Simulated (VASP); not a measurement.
# Ba8Zr8HO24 (a cell with a defect) in VASP: single point with LDA

Aim: the single point of Ba8Zr8HO24 (a cell with a defect) with LDA.

All numbers are computed with VASP 6.6.1; they aren't measurements. Logs are shortened: lines on timing, memory, paths and dates and some standing lists are left out, and cuts for length are marked.

**1. The cell of the first run**

The cell holds a defect, 41 atoms: a = 8.400 Å, b = 8.400 Å, c = 8.400 Å, α = 90.00°, β = 90.00°, γ = 90.00°.

**2. Single point, LDA**

Contents of INCAR:

```
PREC = Accurate
ENCUT = 520
EDIFF = 1E-7
ISMEAR = 0
SIGMA = 0.02
LREAL = Auto
LASPH = True
NELM = 100
ALGO = Normal
ISIF = 2
LWAVE = False
LCHARG = True
GGA = CA
LELF = True
LVHAR = True
NBANDS = 186
NELECT = 320.0
LUSENCCL = False
```

Contents of KPOINTS:

```
Automatic mesh
0
Gamma
  2 2 2
  0.5 0.5 0.5
```

Contents of POSCAR:

```
Ba8Zr8HO24
1.0
    8.4000000000      0.0000000000      0.0000000000
    0.0000000000      8.4000000000      0.0000000000
    0.0000000000      0.0000000000      8.4000000000
Ba Zr O H
8 8 24 1
Direct
    0.2576860714      0.2532627381      0.2655047619
    0.2576860714      0.2532627381      0.7344952381
    0.2526427381      0.7484430952      0.2560726190
    0.2526427381      0.7484430952      0.7439273810
    0.7488485714      0.2493827381      0.2526160714
    0.7488485714      0.2493827381      0.7473839286
    0.7448380952      0.7484573810      0.2558019048
    0.7448380952      0.7484573810      0.7441980952
   -0.0090241667     -0.0178190476      0.0000000000
   -0.0009344048     -0.0015007143      0.5000000000
    0.0029876190      0.5058957143      0.0000000000
   -0.0001422619      0.4995989286      0.5000000000
    0.4941009524      0.0045041667      0.0000000000
    0.5005471429     -0.0002828571      0.5000000000
    0.5000586905      0.4999347619      0.0000000000
    0.5025542857      0.5011116667      0.5000000000
    0.2426122619      0.0378188095      0.0000000000
    0.2493432143     -0.0046871429      0.5000000000
    0.2516936905      0.4855478571      0.0000000000
    0.2515822619      0.5050289286      0.5000000000
    0.7488533333     -0.0044669048      0.0000000000
    0.7484397619      0.0045958333      0.5000000000
    0.7552172619      0.5046357143      0.0000000000
    0.7506686905      0.4953777381      0.5000000000
    0.0104378571      0.2459939286      0.0000000000
    0.0063948810      0.2484847619      0.5000000000
    0.0208478571      0.7469829762      0.0000000000
   -0.0053238095      0.7482313095      0.5000000000
    0.5162295238      0.2521228571      0.0000000000
    0.4956757143      0.2507185714      0.5000000000
    0.4865721429      0.7532130952      0.0000000000
    0.5063415476      0.7504426190      0.5000000000
   -0.0057196429     -0.0066434524      0.2487277381
   -0.0057196429     -0.0066434524      0.7512722619
    0.0013350000      0.4975269048      0.2491214286
    0.0013350000      0.4975269048      0.7508785714
    0.4963346429      0.0013373810      0.2499421429
    0.4963346429      0.0013373810      0.7500578571
    0.5016416667      0.5015454762      0.2504550000
    0.5016416667      0.5015454762      0.7495450000
    0.1236942857      0.2048683333      0.0000000000
```

Potentials or basis: VASP PAW LDA potentials, release 64 (Ba_sv, Zr_sv, O, H).

On the command line:

```sh
> cat potpaw_LDA.64/Ba_sv/POTCAR potpaw_LDA.64/Zr_sv/POTCAR potpaw_LDA.64/O/POTCAR potpaw_LDA.64/H/POTCAR > POTCAR
> mpirun -np 1 vasp_std > vasp.out
```

OUTCAR:

```text
PREC = Accurate
   ENCUT = 520
   EDIFF = 1E-7
   ISMEAR = 0
   LREAL = Auto
   LASPH = True
   NELM = 100
   ISIF = 2
   GGA = CA
   NELECT = 320.0

 ion  position               nearest neighbor table
   1  0.258  0.253  0.266-  41 2.53  30 2.81  17 2.87  26 2.89  20 2.89  37 2.92  39 2.93  18 2.93
                            19 2.96  35 2.98  25 3.05  33 3.11  29 3.11  16 3.53  14 3.55  12 3.58
   2  0.258  0.253  0.734-  41 2.53  30 2.81  17 2.87  26 2.89  20 2.89  38 2.92  40 2.93  18 2.93
                            19 2.96  36 2.98  25 3.05  34 3.11  29 3.11  16 3.53  14 3.55  12 3.58
   3  0.253  0.748  0.256-  20 2.89  27 2.90  31 2.91  18 2.92  39 2.95  37 2.95  32 2.96  28 2.98
                            35 2.98  33 2.99  19 3.08  17 3.25  16 3.59  14 3.60  12 3.62  10 3.63
   4  0.253  0.748  0.744-  20 2.89  27 2.90  31 2.91  18 2.92  40 2.95  38 2.95  32 2.96  28 2.98
                            36 2.98  34 2.99  19 3.08  17 3.25  16 3.59  14 3.60  12 3.62  10 3.63
   5  0.749  0.249  0.253-  29 2.88  22 2.92  24 2.93  39 2.97  37 2.97  30 2.97  35 2.97  33 2.98
                            26 3.00  21 3.01  23 3.02  25 3.05  14 3.61  16 3.62  10 3.63  12 3.63
   6  0.749  0.249  0.747-  29 2.88  22 2.92  24 2.93  40 2.97  38 2.97  30 2.97  36 2.97  34 2.98
                            26 3.00  21 3.01  23 3.02  25 3.05  14 3.61  16 3.62  10 3.63  12 3.63
   7  0.745  0.748  0.256-  32 2.87  39 2.91  28 2.93  33 2.94  24 2.95  23 2.97  22 2.97  37 2.98
                            21 2.99  35 3.01  31 3.05  27 3.16  16 3.56   9 3.57  14 3.59  12 3.63
   8  0.745  0.748  0.744-  32 2.87  40 2.91  28 2.93  34 2.94  24 2.95  23 2.97  22 2.97  38 2.98
                            21 2.99  36 3.01  31 3.05  27 3.16  16 3.56   9 3.57  14 3.59  12 3.63
   9  0.991  0.982  0.000-  27 1.99  21 2.04  33 2.09  34 2.09  17 2.16  41 2.18  25 2.22   8 3.57
                             7 3.57   4 3.65   3 3.65   6 3.70   5 3.70   2 3.90   1 3.90
  10  0.999  0.998  0.500-  26 2.10  18 2.10  28 2.10  22 2.11  33 2.11  34 2.11   3 3.63   4 3.63
                             5 3.63   6 3.63   1 3.63   2 3.63   7 3.63   8 3.63
  11  0.003  0.506  0.000-  27 2.03  23 2.08  35 2.09  36 2.09  19 2.10  25 2.18   3 3.63   4 3.63
                             7 3.67   8 3.67   5 3.70   6 3.70   1 3.75   2 3.75
  12  1.000  0.500  0.500-  28 2.09  24 2.09  35 2.11  36 2.11  26 2.11  20 2.11   1 3.58   2 3.58
                             3 3.62   4 3.62   7 3.63   8 3.63   5 3.63   6 3.63
  13  0.494  0.005  0.000-  29 2.09  37 2.10  38 2.10  31 2.11  17 2.13  21 2.14   1 3.64   2 3.64
                             5 3.65   6 3.65   3 3.66   4 3.66   7 3.70   8 3.70
  14  0.501  1.000  0.500-  22 2.08  32 2.09  37 2.10  38 2.10  30 2.11  18 2.11   1 3.55   2 3.55
                             7 3.59   8 3.59   3 3.60   4 3.60   5 3.61   6 3.61
  15  0.500  0.500  0.000-  29 2.09  19 2.09  39 2.10  40 2.10  31 2.13  23 2.14   7 3.63   8 3.63
                             5 3.65   6 3.65   3 3.65   4 3.65   1 3.66   2 3.66
  16  0.503  0.501  0.500-  24 2.08  32 2.09  39 2.10  40 2.10  30 2.10  20 2.11   1 3.53   2 3.53
                             7 3.56   8 3.56   3 3.59   4 3.59   5 3.62   6 3.62
  17  0.243  0.038  0.000-  13 2.13   9 2.16   1 2.87   2 2.87   3 3.25   4 3.25
  18  0.249  0.995  0.500-  10 2.10  14 2.11   3 2.92   4 2.92   1 2.93   2 2.93
  19  0.252  0.486  0.000-  15 2.09  11 2.10   1 2.96   2 2.96   3 3.08   4 3.08
  20  0.252  0.505  0.500-  16 2.11  12 2.11   1 2.89   2 2.89   3 2.89   4 2.89
  21  0.749  0.996  0.000-   9 2.04  13 2.14   7 2.99   8 2.99   5 3.01   6 3.01
  22  0.748  0.005  0.500-  14 2.08  10 2.11   5 2.92   6 2.92   7 2.97   8 2.97
  23  0.755  0.505  0.000-  11 2.08  15 2.14   7 2.97   8 2.97   5 3.02   6 3.02
  24  0.751  0.495  0.500-  16 2.08  12 2.09   5 2.93   6 2.93   7 2.95   8 2.95
  25  0.010  0.246  0.000-  41 1.01  11 2.18   9 2.22   2 3.05   1 3.05   6 3.05   5 3.05
  26  0.006  0.248  0.500-  10 2.10  12 2.11   1 2.89   2 2.89   5 3.00   6 3.00
  27  0.021  0.747  0.000-   9 1.99  11 2.03   3 2.90   4 2.90   7 3.16   8 3.16
  28  0.995  0.748  0.500-  12 2.09  10 2.10   7 2.93   8 2.93   3 2.98   4 2.98
  29  0.516  0.252  0.000-  15 2.09  13 2.09   5 2.88   6 2.88   1 3.11   2 3.11
  30  0.496  0.251  0.500-  16 2.10  14 2.11   1 2.81   2 2.81   5 2.97   6 2.97
  31  0.487  0.753  0.000-  13 2.11  15 2.13   3 2.91   4 2.91   7 3.05   8 3.05
  32  0.506  0.750  0.500-  14 2.09  16 2.09   7 2.87   8 2.87   3 2.96   4 2.96
  33  0.994  0.993  0.249-   9 2.09  10 2.11   7 2.94   5 2.98   3 2.99   1 3.11
  34  0.994  0.993  0.751-   9 2.09  10 2.11   8 2.94   6 2.98   4 2.99   2 3.11
  35  0.001  0.498  0.249-  11 2.09  12 2.11   5 2.97   1 2.98   3 2.98   7 3.01
  36  0.001  0.498  0.751-  11 2.09  12 2.11   6 2.97   2 2.98   4 2.98   8 3.01
  37  0.496  0.001  0.250-  13 2.10  14 2.10   1 2.92   3 2.95   5 2.97   7 2.98
  38  0.496  0.001  0.750-  13 2.10  14 2.10   2 2.92   4 2.95   6 2.97   8 2.98
  39  0.502  0.502  0.250-  16 2.10  15 2.10   7 2.91   1 2.93   3 2.95   5 2.97
  40  0.502  0.502  0.750-  16 2.10  15 2.10   8 2.91   2 2.93   4 2.95   6 2.97
  41  0.124  0.205  0.000-  25 1.01   9 2.18   1 2.53   2 2.53

  LATTYP: Found a simple cubic cell.
 ALAT       =     8.4000000000

  Lattice vectors:

 A1 = (   8.4000000000,   0.0000000000,   0.0000000000)
 A2 = (   0.0000000000,   8.4000000000,   0.0000000000)
 A3 = (   0.0000000000,   0.0000000000,   8.4000000000)

Analysis of symmetry for initial positions (statically):
=====================================================================
 Subroutine PRICEL returns:
 Original cell was already a primitive cell.

 Routine SETGRP: Setting up the symmetry group for a
 simple cubic supercell.

[... 158 lines left out ...]
   dimension x,y,z NGX =    64 NGY =   64 NGZ =   64
   dimension x,y,z NGXF=   128 NGYF=  128 NGZF=  128
   ions per type =               8   8  24   1
   NGX,Y,Z   is equivalent  to a cutoff of  12.67, 12.67, 12.67 a.u.
   NGXF,Y,Z  is equivalent  to a cutoff of  25.33, 25.33, 25.33 a.u.
 SYSTEM =  unknown system
   PREC   = accura    normal or accurate (medium, high low for compatibility)
   ISTART =      0    job   : 0-new  1-cont  2-samecut
   ICHARG =      2    charge: 1-file 2-atom 10-const
   ISPIN  =      1    spin polarized calculation?
   LNONCOLLINEAR =      F non collinear calculations
   LSORBIT =      F    spin-orbit coupling
   LASPH  =      T    aspherical Exc in radial PAW
   ENCUT  =  520.0 eV  38.22 Ry    6.18 a.u.  15.62 15.62 15.62*2*pi/ulx,y,z
   NELM   =    100;   NELMIN=  2; NELMDL= -5     # of ELM steps
   EDIFF  = 0.1E-06   stopping-criterion for ELM
   LREAL  =      T    real-space projection
   EDIFFG = 0.1E-05   stopping-criterion for IOM
   NSW    =      0    number of steps for IOM
   IBRION =     -1    ionic relax: 0-MD 1-quasi-New 2-CG
   NFREE  =      0    steps in history (QN), initial steepest desc. (CG)
   ISIF   =      2    stress and relaxation
   ISYM   =      2    0-nonsym 1-usesym 2-fastsym
   POTIM  = 0.5000    time-step for ionic-motion
   TEBEG  =    0.0;   TEEND  =   0.0 temperature during run
   PSTRESS=    0.0 pullay stress
   NELECT =     320.0000    total number of electrons
   NUPDOWN=      -1.0000    fix difference up-down
   EMIN   =  10.00;   EMAX   =-10.00  energy-range for DOS
   EFERMI =   0.00;   METHOD = LEGACY
   ISMEAR =     0;   SIGMA  =   0.02  broadening in eV -4-tet -1-fermi 0-gaus
   EFERMI_NEDOS =   21; number of points for ismear=-14 and -15
   IALGO  =     38    algorithm
   IMIX   =      4    mixing-type and parameters
     AMIX     =   0.40;   BMIX     =  1.00
     AMIX_MAG =   1.60;   BMIX_MAG =  1.00
  volume/ion in A,a.u.               =      14.46        97.56
  Fermi-wavevector in a.u.,A,eV,Ry     =   1.333047  2.519094 24.177756  1.777015
  Thomas-Fermi vector in A             =   2.461935
   LORBIT       =      0    0 simple, 1 ext, 2 COOP (PROOUT), +10 PAW based schemes
   GGA     = CA    functional components
   LHFCALC =     F    Hartree Fock is set to
   AEXX    =    0.0000 exact exchange contribution
   IVDW    =     0    specifies the selected vdW correction
   LEPSILON=     F    determine dielectric tensor
   LRPA    =     F    only Hartree local field effects (RPA)
 non-spin polarized calculation
 Gauss-broadening in eV      SIGMA  =   0.02
  energy-cutoff  :      520.00
  volume of cell :      592.70
 maximum number of plane-waves:     15987
 NGX is ok and might be reduce to    64
   NGX = 31   NGY = 31   NGZ = 31

 number of electron     320.0000005 magnetization

 Free energy of the ion-electron system (eV)
  ---------------------------------------------------
  ext. energy  EPLUGINS =         0.00000000
  ---------------------------------------------------
  free energy    TOTEN  =      -374.12502379 eV

  energy without entropy =     -374.12502379  energy(sigma->0) =     -374.12502379

 E-fermi :   3.4241     XC(G=0): -11.2021

 val. band max:        3.2727123191   @ k =   0.2500   0.2500   0.2500
 cond. band min:       7.1317734595   @ k =   0.2500   0.2500   0.2500
 fundamental gap:      3.8590611404
 Fermi energy:         3.4240868060

 k-point     1 :       0.2500    0.2500    0.2500
  band No.  band energies     occupation
      1     -43.4122      2.00000
      2     -43.3632      2.00000
      3     -43.2957      2.00000
      4     -43.2229      2.00000
      5     -43.2072      2.00000
      6     -43.2039      2.00000
[... 164 lines left out ...]
    171       8.6429      0.00000
    172       8.6817      0.00000

 k-point     2 :      -0.2500    0.2500    0.2500
  band No.  band energies     occupation
      1     -43.4122      2.00000
      2     -43.3632      2.00000
      3     -43.2957      2.00000
      4     -43.2229      2.00000
      5     -43.2072      2.00000
      6     -43.2039      2.00000
[... 164 lines left out ...]
    171       8.6459      0.00000
    172       8.6735      0.00000
 [bands above 172 left out]

------------------------ aborting loop because EDIFF is reached ----------------------------------------

  FORCE on cell =-STRESS in cart. coord.  units (eV):
  Direction    XX          YY          ZZ          XY          YZ          ZX
  --------------------------------------------------------------------------------------
  -------------------------------------------------------------------------------------
  Total      -25.7267803    -20.6349286    -22.2580001      2.4088452      0.0000000      0.0000000
  in kB      -69.5437592    -55.7796385    -60.1670701      6.5115086      0.0000000      0.0000000
  external PRESSURE =     -61.8301559 kB  Pullay stress =       0.0000000 kB

 VOLUME and BASIS-vectors are now :
 -----------------------------------------------------------------------------
  energy-cutoff  :      520.00
  volume of cell :      592.70
      direct lattice vectors                 reciprocal lattice vectors
     8.400000000  0.000000000  0.000000000     0.119047619  0.000000000  0.000000000
     0.000000000  8.400000000  0.000000000     0.000000000  0.119047619  0.000000000
     0.000000000  0.000000000  8.400000000     0.000000000  0.000000000  0.119047619

 POSITION                                       TOTAL-FORCE (eV/Angst)
 -----------------------------------------------------------------------------------
      2.16456      2.12741      2.23024        -0.005846     -0.006653     -0.026285
      2.16456      2.12741      6.16976        -0.005846     -0.006653      0.026285
      2.12220      6.28692      2.15101        -0.005809      0.005864     -0.014667
      2.12220      6.28692      6.24899        -0.005809      0.005864      0.014667
      6.29033      2.09482      2.12197         0.019145     -0.006452     -0.028719
      6.29033      2.09482      6.27803         0.019145     -0.006452      0.028719
[... 33 lines left out ...]
      4.21379      4.21298      6.29618         0.001506     -0.002967      0.000133
      1.03903      1.72089      0.00000         0.065316      0.030654      0.000000
 -----------------------------------------------------------------------------------
    total drift:                               -0.002388     -0.013822      0.000007

  FREE ENERGIE OF THE ION-ELECTRON SYSTEM (eV)
  ---------------------------------------------------
  free  energy   TOTEN  =      -374.1250237927 eV

  energy  without entropy=     -374.1250237927  energy(sigma->0) =     -374.12502379
```

Run time: 77 s. Hardware: 1 × NVIDIA H100 80GB with 1 thread of AMD EPYC 7R13 (Zen 3), shared host; peak memory 1.6 GiB.

What came out:

| Quantity | Value |
| --- | --- |
| Free energy | -374.1250 eV |
| Largest force | 0.185 eV/Å |

Forces on the atoms (eV/Å):
```
Ba  -0.006 -0.007 -0.026
Ba  -0.006 -0.007  0.026
Ba  -0.006  0.006 -0.015
Ba  -0.006  0.006  0.015
Ba   0.019 -0.006 -0.029
Ba   0.019 -0.006  0.029
Ba   0.008  0.006 -0.036
Ba   0.008  0.006  0.036
Zr   0.025  0.036  0.000
Zr  -0.018 -0.022  0.000
Zr  -0.008 -0.008  0.000
Zr  -0.003  0.004  0.000
Zr  -0.004 -0.006  0.000
Zr   0.009 -0.015  0.000
Zr  -0.004 -0.015  0.000
Zr  -0.001  0.005  0.000
O   -0.022 -0.016  0.000
O    0.001 -0.011  0.000
O   -0.015 -0.040  0.000
O   -0.005  0.014  0.000
O   -0.010 -0.025  0.000
O    0.021  0.008  0.000
O    0.004  0.013  0.000
O    0.013 -0.009  0.000
O   -0.178  0.051  0.000
O   -0.005  0.004  0.000
O    0.007 -0.024  0.000
O    0.008  0.005  0.000
O   -0.005 -0.003  0.000
O    0.018 -0.001  0.000
O   -0.001 -0.005  0.000
O   -0.004 -0.001  0.000
O    0.021  0.015  0.002
O    0.021  0.015 -0.002
O   -0.001  0.011  0.004
O   -0.001  0.011 -0.004
O    0.020 -0.008 -0.001
O    0.020 -0.008  0.001
O    0.002 -0.003  0.000
O    0.002 -0.003  0.000
H    0.065  0.031  0.000
```

Caveat: the cell carries a net charge on a neutralising background, which shifts energy and pressure; the cell is charged against a uniform background, so pressure and absolute levels hang on convention; spin-orbit coupling is left out, which moves the levels of the heavy elements.
